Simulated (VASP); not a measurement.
# Cr (Pm-3m) in VASP: notebook

Runs on Cr. Level: PBE. Tasks: relaxation of cell and atoms, single point.

Program: VASP 6.6.1. These are calculated values, not measurements. Logs are shortened: lines on timing, memory, paths and dates and some standing lists are left out, and cuts for length are marked.

### Step 1. The cell of the first run

The structure is cubic, space group Pm-3m (No. 221). The conventional cell has a = 2.470 Å, b = 2.470 Å, c = 2.470 Å, α = 90.00°, β = 90.00°, γ = 90.00°. Cr (site symmetry m-3m) has 6 Cr at 2.47 Å within 3.3 Å.

This isn't the form of Cr at room conditions, which is bcc.

### Step 2. Relaxation of cell and atoms, PBE, collinear spin, ferromagnetic start

Input file INCAR:

```
PREC = Accurate
ENCUT = 600
EDIFF = 1E-6
ISMEAR = -1
SIGMA = 0.05
LREAL = False
LASPH = True
NELM = 150
ALGO = Normal
ISIF = 3
LWAVE = False
LCHARG = False
ISPIN = 2
MAGMOM = 3
LORBIT = 11
LMAXMIX = 4
GGA = PE
IBRION = 2
NSW = 100
EDIFFG = -0.005
```

Input file KPOINTS:

```
regular mesh
0
Gamma
  16 16 16
```

Input file POSCAR:

```
Cr
1.0
    2.4700993240      0.0000000000      0.0000000000
    0.0000000000      2.4700993240      0.0000000000
    0.0000000000      0.0000000000      2.4700993240
Cr
1
Direct
    0.0000000000      0.0000000000      0.0000000000
```

Potentials or basis: VASP PAW PBE potentials, release 64 (Cr_pv).

Command:

```console
$ cat potpaw_PBE.64/Cr_pv/POTCAR > POTCAR
$ mpirun -np 1 vasp_std > vasp.out
```

OUTCAR:

```text
PREC = Accurate
   ENCUT = 600
   EDIFF = 1E-6
   ISMEAR = -1
   LREAL = False
   LASPH = True
   NELM = 150
   ISIF = 3
   ISPIN = 2
   LORBIT = 11
   GGA = PE
   IBRION = 2
   NSW = 100
   EDIFFG = -0.005

 ion  position               nearest neighbor table
   1  0.000  0.000  0.000-

  LATTYP: Found a simple cubic cell.
 ALAT       =     2.4700993240

  Lattice vectors:

 A1 = (   2.4700993240,   0.0000000000,   0.0000000000)
 A2 = (   0.0000000000,   2.4700993240,   0.0000000000)
 A3 = (   0.0000000000,   0.0000000000,   2.4700993240)

Analysis of symmetry for initial positions (statically):
=====================================================================
 Subroutine PRICEL returns:
 Original cell was already a primitive cell.

 Routine SETGRP: Setting up the symmetry group for a
 simple cubic supercell.

 Subroutine GETGRP returns: Found 48 space group operations
 (whereof 48 operations were pure point group operations)
 out of a pool of 48 trial point group operations.

The static configuration has the point symmetry O_h .

Analysis of symmetry for dynamics (positions and initial velocities):
=====================================================================
 Subroutine PRICEL returns:
 Original cell was already a primitive cell.

 Routine SETGRP: Setting up the symmetry group for a
 simple cubic supercell.

 Subroutine GETGRP returns: Found 48 space group operations
 (whereof 48 operations were pure point group operations)
 out of a pool of 48 trial point group operations.

The dynamic configuration has the point symmetry O_h .

Analysis of structural, dynamic, and magnetic symmetry:
=====================================================================
 Subroutine PRICEL returns:
 Original cell was already a primitive cell.

 Routine SETGRP: Setting up the symmetry group for a
 simple cubic supercell.

 Subroutine GETGRP returns: Found 48 space group operations
 (whereof 48 operations were pure point group operations)
 out of a pool of 48 trial point group operations.

The overall configuration has the point symmetry O_h .

 Subroutine INISYM returns: Found 48 space group operations
 (whereof 48 operations are pure point group operations),
 and found     1 'primitive' translations

----------------------------------------------------------------------------------------

                                     Primitive cell

  volume of cell :      15.0710

  direct lattice vectors                    reciprocal lattice vectors
     2.470099324  0.000000000  0.000000000     0.404842020  0.000000000  0.000000000
     0.000000000  2.470099324  0.000000000     0.000000000  0.404842020  0.000000000
     0.000000000  0.000000000  2.470099324     0.000000000  0.000000000  0.404842020

  length of vectors
     2.470099324  2.470099324  2.470099324     0.404842020  0.404842020  0.404842020

  position of ions in fractional coordinates (direct lattice)
     0.000000000  0.000000000  0.000000000

  ion indices of the primitive-cell ions
   primitive index   ion index
                 1           1

----------------------------------------------------------------------------------------

 KPOINTS: regular mesh

Automatic generation of k-mesh.
 Grid dimensions read from file:
 generate k-points for:   16   16   16

 Generating k-lattice:

  Cartesian coordinates                     Fractional coordinates (reciprocal lattice)
     0.025302626  0.000000000  0.000000000     0.062500000  0.000000000  0.000000000
     0.000000000  0.025302626  0.000000000     0.000000000  0.062500000  0.000000000
     0.000000000  0.000000000  0.025302626     0.000000000  0.000000000  0.062500000

  Length of vectors
     0.025302626  0.025302626  0.025302626

  Shift w.r.t. Gamma in fractional coordinates (k-lattice)
     0.000000000  0.000000000  0.000000000

 Subroutine IBZKPT returns following result:
 ===========================================

 Found    165 irreducible k-points:

 Following reciprocal coordinates:
            Coordinates               Weight
  0.000000  0.000000  0.000000      1.000000
  0.062500  0.000000  0.000000      6.000000
  0.125000  0.000000  0.000000      6.000000
  0.187500  0.000000  0.000000      6.000000
  0.250000  0.000000  0.000000      6.000000
  0.312500  0.000000  0.000000      6.000000
[... 16 lines left out ...]
  0.437500  0.125000  0.000000     24.000000
  0.500000  0.125000  0.000000     12.000000
 [... further k-points ...]
   k-points           NKPTS =    165   k-points in BZ     NKDIM =    165   number of bands    NBANDS=     12
   number of dos      NEDOS =    301   number of ions     NIONS =      1
   total plane-waves  NPLWV =   8000
   dimension x,y,z NGX =    20 NGY =   20 NGZ =   20
   dimension x,y,z NGXF=    40 NGYF=   40 NGZF=   40
   ions per type =               1
   NGX,Y,Z   is equivalent  to a cutoff of  13.46, 13.46, 13.46 a.u.
   NGXF,Y,Z  is equivalent  to a cutoff of  26.92, 26.92, 26.92 a.u.
 SYSTEM =  unknown system
   PREC   = accura    normal or accurate (medium, high low for compatibility)
   ISTART =      0    job   : 0-new  1-cont  2-samecut
   ICHARG =      2    charge: 1-file 2-atom 10-const
   ISPIN  =      2    spin polarized calculation?
   LNONCOLLINEAR =      F non collinear calculations
   LSORBIT =      F    spin-orbit coupling
   LASPH  =      T    aspherical Exc in radial PAW
   ENCUT  =  600.0 eV  44.10 Ry    6.64 a.u.   4.93  4.93  4.93*2*pi/ulx,y,z
   NELM   =    150;   NELMIN=  2; NELMDL= -5     # of ELM steps
   EDIFF  = 0.1E-05   stopping-criterion for ELM
   LREAL  =      F    real-space projection
   EDIFFG = -.5E-02   stopping-criterion for IOM
   NSW    =    100    number of steps for IOM
   IBRION =      2    ionic relax: 0-MD 1-quasi-New 2-CG
   NFREE  =      1    steps in history (QN), initial steepest desc. (CG)
   ISIF   =      3    stress and relaxation
   ISYM   =      2    0-nonsym 1-usesym 2-fastsym
   POTIM  = 0.5000    time-step for ionic-motion
   TEBEG  =    0.0;   TEEND  =   0.0 temperature during run
   PSTRESS=    0.0 pullay stress
   NELECT =      12.0000    total number of electrons
   NUPDOWN=      -1.0000    fix difference up-down
   EMIN   =  10.00;   EMAX   =-10.00  energy-range for DOS
   EFERMI =   0.00;   METHOD = LEGACY
   ISMEAR =    -1;   SIGMA  =   0.05  broadening in eV -4-tet -1-fermi 0-gaus
   EFERMI_NEDOS =   21; number of points for ismear=-14 and -15
   IALGO  =     38    algorithm
   IMIX   =      4    mixing-type and parameters
     AMIX     =   0.40;   BMIX     =  1.00
     AMIX_MAG =   1.60;   BMIX_MAG =  1.00
  volume/ion in A,a.u.               =      15.07       101.70
  Fermi-wavevector in a.u.,A,eV,Ry     =   1.517356  2.867387 31.325637  2.302369
  Thomas-Fermi vector in A             =   2.626622
   LORBIT       =     11    0 simple, 1 ext, 2 COOP (PROOUT), +10 PAW based schemes
   GGA     = PE    functional components
   LHFCALC =     F    Hartree Fock is set to
   AEXX    =    0.0000 exact exchange contribution
   IVDW    =     0    specifies the selected vdW correction
   LEPSILON=     F    determine dielectric tensor
   LRPA    =     F    only Hartree local field effects (RPA)
 conjugate gradient relaxation of ions
 spin polarized calculation
  energy-cutoff  :      600.00
  volume of cell :       15.07
 maximum number of plane-waves:       520
 NGX is ok and might be reduce to    20
   NGX =  9   NGY =  9   NGZ =  9

--------------------------------------- Ionic step        1  -------------------------------------------

 number of electron      12.0000016 magnetization       0.2166050

 number of electron      12.0000016 magnetization      -0.0004779

 Free energy of the ion-electron system (eV)
  ---------------------------------------------------
  ext. energy  EPLUGINS =         0.00000000
  ---------------------------------------------------
  free energy    TOTEN  =        -8.32760033 eV

  energy without entropy =       -8.31473748  energy(sigma->0) =       -8.32116890

------------------------ aborting loop because EDIFF is reached ----------------------------------------

  FORCE on cell =-STRESS in cart. coord.  units (eV):
  Direction    XX          YY          ZZ          XY          YZ          ZX
  --------------------------------------------------------------------------------------
  -------------------------------------------------------------------------------------
  Total       -2.0844452     -2.0844452     -2.0844452     -0.0000000      0.0000000     -0.0000000
  in kB     -221.5939033   -221.5939033   -221.5939033     -0.0000000      0.0000000     -0.0000000
  external PRESSURE =    -221.5939033 kB  Pullay stress =       0.0000000 kB
[... 22 lines left out ...]
--------------------------------------- Ionic step        2  -------------------------------------------

 number of electron      12.0000005 magnetization      -0.0000070

 number of electron      12.0000005 magnetization       0.0000000

 E-fermi :  11.7881     XC(G=0): -13.8373

 val. band max:       11.7865178006   @ k =   0.5000   0.3125   0.1875
 cond. band min:      11.8096753429   @ k =   0.5000   0.5000   0.1250
 fundamental gap:      0.0231575423
 Fermi energy:        11.7881434341

 spin component 1

 k-point     1 :       0.0000    0.0000    0.0000
  band No.  band energies     occupation
      1     -30.4857      1.00000
      2     -30.4857      1.00000
      3     -30.4857      1.00000
      4       3.9370      1.00000
      5       7.9480      1.00000
      6       7.9480      1.00000
      7      14.8453      0.00000
      8      14.8453      0.00000
      9      14.8453      0.00000
     10      19.4775      0.00000
     11      33.4704      0.00000
     12      33.4704      0.00000
[... 891 lines left out ...]
--------------------------------------- Ionic step        7  -------------------------------------------

 number of electron      12.0000014 magnetization      -0.0000002

 number of electron      12.0000014 magnetization       0.0000003

 Free energy of the ion-electron system (eV)
  ---------------------------------------------------
  ext. energy  EPLUGINS =         0.00000000
  ---------------------------------------------------
  free energy    TOTEN  =        -8.50867370 eV

  energy without entropy =       -8.49748753  energy(sigma->0) =       -8.50308061

 E-fermi :   9.6409     XC(G=0): -12.9543

 val. band max:        9.6151959242   @ k =   0.5000   0.3125   0.1875
 cond. band min:       9.6520798108   @ k =   0.5000   0.2500   0.2500
 fundamental gap:      0.0368838866
 Fermi energy:         9.6408864672

 spin component 1

 k-point     1 :       0.0000    0.0000    0.0000
  band No.  band energies     occupation
      1     -32.8739      1.00000
      2     -32.8739      1.00000
      3     -32.8739      1.00000
      4       2.3082      1.00000
      5       6.4836      1.00000
      6       6.4836      1.00000
      7      12.1146      0.00000
      8      12.1146      0.00000
      9      12.1146      0.00000
     10      17.1743      0.00000
     11      29.2503      0.00000
     12      29.2503      0.00000
[... 737 lines left out ...]
  FREE ENERGIE OF THE ION-ELECTRON SYSTEM (eV)
  ---------------------------------------------------
  free  energy   TOTEN  =        -8.5086737000 eV

  energy  without entropy=       -8.4974875284  energy(sigma->0) =       -8.50308061

 reached required accuracy - stopping structural energy minimisation

 total charge

# of ion       s       p       d       tot
------------------------------------------
    1        0.444   6.298   4.341  11.083

 magnetization (x)

# of ion       s       p       d       tot
------------------------------------------
    1        0.000   0.000  -0.000  -0.000
```

It took 4.9 min on 1 thread of Intel Xeon Platinum 8259CL at 2.50GHz (Skylake/Cascade Lake), shared host; peak memory 0.18 GiB.

Results:

| Property | Result |
| --- | --- |
| Free energy | -8.5087 eV |
| Relaxed volume | 12.80 Å³/atom |
| Relaxed cell | a = 2.340 Å, b = 2.340 Å, c = 2.340 Å, α = 90.00°, β = 90.00°, γ = 90.00° |
| Space group after relaxing (to 0.1 Å) | Pm-3m (No. 221) |
| Energy gained by relaxing | 181.1 meV/atom |
| Ionic steps | 7 |
| Pressure after relaxing | 0.0 GPa |
| Band gap on the k mesh | zero (filled and empty bands overlap) |
| Net moment | 0.00 μB per cell |
| Valence electrons inside the program's atomic spheres | Cr 11.08 |

The path:
```tsv
step	energy change (eV)	largest force (eV/Å)	pressure (GPa)	volume (Å³)
1	0.0000	0.0000	-22.16	15.07
2	0.0272	0.0000	41.49	10.97
3	-0.1809	0.0000	-0.95	12.87
4	-0.1811	0.0000	-0.13	12.81
5	-0.1810	0.0000	0.51	12.77
6	-0.1810	0.0000	-0.51	12.84
7	-0.1811	0.0000	-0.01	12.80
```

Final structure:
```cif
data_structure
_symmetry_space_group_name_H-M 'P 1'
_symmetry_Int_Tables_number 1
_cell_length_a 2.3395
_cell_length_b 2.3395
_cell_length_c 2.3395
_cell_angle_alpha 90.000
_cell_angle_beta 90.000
_cell_angle_gamma 90.000
_cell_volume 12.80
loop_
_atom_site_label
_atom_site_type_symbol
_atom_site_fract_x
_atom_site_fract_y
_atom_site_fract_z
_atom_site_occupancy
Cr1 Cr 0.00000 0.00000 0.00000 1
```

Caveat: the volume moved by over 15 % at a fixed basis, so the end points are rough; the moments typed at the start vanished in this run.

### Step 3. Single point, PBE, collinear spin, ferromagnetic start (12.06 Å³/atom)

This run uses another cell than the first one, of 12.06 Å³/atom.

Input file INCAR:

```
ALGO = Normal
EDIFF = 1E-6
ENCUT = 520
GGA = PE
ISIF = 2
ISMEAR = -1
ISPIN = 2
LASPH = True
LCHARG = True
LELF = True
LMAXMIX = 4
LORBIT = 11
LREAL = False
LVHAR = True
LWAVE = False
MAGMOM = 3
NBANDS = 16
NELM = 150
PREC = Accurate
SIGMA = 0.05
```

Input file KPOINTS:

```
k-points
0
Gamma
  16 16 16
```

Input file POSCAR:

```
Cr
1.0
    2.2932982678      0.0000000000      0.0000000000
    0.0000000000      2.2932982678      0.0000000000
    0.0000000000      0.0000000000      2.2932982678
Cr
1
Direct
    0.0000000000      0.0000000000      0.0000000000
```

Potentials or basis: VASP PAW PBE potentials, release 64 (Cr_pv).

Command:

```console
$ cat potpaw_PBE.64/Cr_pv/POTCAR > POTCAR
$ mpirun -np 1 vasp_std > vasp.out
```

OUTCAR:

```text
EDIFF = 1E-6
   ENCUT = 520
   GGA = PE
   ISIF = 2
   ISMEAR = -1
   ISPIN = 2
   LASPH = True
   LORBIT = 11
   LREAL = False
   NELM = 150
   PREC = Accurate

 ion  position               nearest neighbor table
   1  0.000  0.000  0.000-

  LATTYP: Found a simple cubic cell.
 ALAT       =     2.2932982678

  Lattice vectors:

 A1 = (   2.2932982678,   0.0000000000,   0.0000000000)
 A2 = (   0.0000000000,   2.2932982678,   0.0000000000)
 A3 = (   0.0000000000,   0.0000000000,   2.2932982678)

Analysis of symmetry for initial positions (statically):
=====================================================================
 Subroutine PRICEL returns:
 Original cell was already a primitive cell.

 Routine SETGRP: Setting up the symmetry group for a
 simple cubic supercell.

 Subroutine GETGRP returns: Found 48 space group operations
 (whereof 48 operations were pure point group operations)
 out of a pool of 48 trial point group operations.

The static configuration has the point symmetry O_h .

Analysis of symmetry for dynamics (positions and initial velocities):
[... 637 lines left out ...]

 [... further k-points ...]

 spin component 2

 k-point     1 :       0.0000    0.0000    0.0000
  band No.  band energies     occupation
      1     -31.9907      1.00000
      2     -31.9907      1.00000
      3     -31.9907      1.00000
      4       2.8948      1.00000
      5       7.0314      1.00000
      6       7.0314      1.00000
[... 435 lines left out ...]
      5       8.3482      1.00000
      6       8.4834      1.00000
[... 8 lines left out ...]
     15      40.3038      0.00000
     16      40.8665      0.00000

 [... further k-points ...]

------------------------ aborting loop because EDIFF is reached ----------------------------------------

  FORCE on cell =-STRESS in cart. coord.  units (eV):
  Direction    XX          YY          ZZ          XY          YZ          ZX
  --------------------------------------------------------------------------------------
  -------------------------------------------------------------------------------------
  Total        0.9935411      0.9935411      0.9935411     -0.0000000      0.0000000     -0.0000000
  in kB      131.9820310    131.9820310    131.9820310     -0.0000000      0.0000000     -0.0000000
  external PRESSURE =     131.9820310 kB  Pullay stress =       0.0000000 kB

 VOLUME and BASIS-vectors are now :
 -----------------------------------------------------------------------------
  energy-cutoff  :      520.00
  volume of cell :       12.06
      direct lattice vectors                 reciprocal lattice vectors
     2.293298268  0.000000000  0.000000000     0.436053179  0.000000000  0.000000000
     0.000000000  2.293298268  0.000000000     0.000000000  0.436053179  0.000000000
     0.000000000  0.000000000  2.293298268     0.000000000  0.000000000  0.436053179

 POSITION                                       TOTAL-FORCE (eV/Angst)
 -----------------------------------------------------------------------------------
      0.00000      0.00000      0.00000         0.000000      0.000000      0.000000
 -----------------------------------------------------------------------------------
    total drift:                                0.000000      0.000000      0.000000

  FREE ENERGIE OF THE ION-ELECTRON SYSTEM (eV)
  ---------------------------------------------------
  free  energy   TOTEN  =        -8.4772308241 eV

  energy  without entropy=       -8.4663915503  energy(sigma->0) =       -8.47181119

 total charge

# of ion       s       p       d       tot
------------------------------------------
    1        0.461   6.326   4.416  11.204

 magnetization (x)

# of ion       s       p       d       tot
------------------------------------------
    1       -0.000  -0.000   0.000   0.000
```

OSZICAR:

```text
N       E                     dE             d eps       ncg     rms          rms(c)
DAV:   1     0.829591711108E+02    0.82959E+02   -0.62148E+03 10904   0.851E+02
DAV:   2    -0.671774623785E+01   -0.89677E+02   -0.84866E+02 11224   0.245E+02
DAV:   3    -0.822203183838E+01   -0.15043E+01   -0.15011E+01 12176   0.354E+01
DAV:   4    -0.822749408416E+01   -0.54622E-02   -0.54621E-02 11576   0.211E+00
DAV:   5    -0.822753586199E+01   -0.41778E-04   -0.41779E-04 12240   0.166E-01    0.156E+01
DAV:   6    -0.841634021329E+01   -0.18880E+00   -0.16055E+00 11368   0.179E+01    0.347E+00
DAV:   7    -0.846723130341E+01   -0.50891E-01   -0.93861E-02 11008   0.283E+00    0.250E+00
DAV:   8    -0.847843520590E+01   -0.11204E-01   -0.51652E-03 11456   0.893E-01    0.845E-01
DAV:   9    -0.847646402356E+01    0.19712E-02   -0.30818E-03 11568   0.597E-01    0.304E-01
DAV:  10    -0.847715223879E+01   -0.68822E-03   -0.46287E-04 11144   0.252E-01    0.922E-02
DAV:  11    -0.847722191847E+01   -0.69680E-04   -0.37483E-05 11968   0.639E-02    0.394E-02
DAV:  12    -0.847723278341E+01   -0.10865E-04   -0.12008E-05 10848   0.271E-02    0.614E-03
DAV:  13    -0.847723146765E+01    0.13158E-05   -0.58176E-07  9072   0.678E-03    0.421E-03
DAV:  14    -0.847723082411E+01    0.64354E-06   -0.20391E-07  5496   0.546E-03
   1 F= -.84772308E+01 E0= -.84718112E+01  d E =-.108393E-01  mag=     0.0000
```

stdout:

```text
POSCAR found type information on POSCAR Cr
 POSCAR found :  1 types and       1 ions
 scaLAPACK will be used
 LDA part: xc-table for (Slater+PW92), standard interpolation
 POSCAR, INCAR and KPOINTS ok, starting setup
 FFT: planning ... GRIDC
 FFT: planning ... GRID_SOFT
 FFT: planning ... GRID
 WAVECAR not read
 entering main loop
```

It took 65 s on 1 thread of Intel Xeon 8259CL, shared host; peak memory 0.16 GiB.

What came out:

| Item | Value |
| --- | --- |
| Free energy | -8.4772 eV |
| Pressure | 13.2 GPa |
| Band gap on the k mesh | zero (filled and empty bands overlap) |
| Net moment | 0.00 μB per cell |
| Valence electrons inside the program's atomic spheres | Cr 11.20 |

Caveat: the cell stands under pressure; the moments typed at the start vanished in this run.

(Continued in part 2 of 2.)

The gap in the log of VASP goes by the Fermi energy; the results here count the filled bands.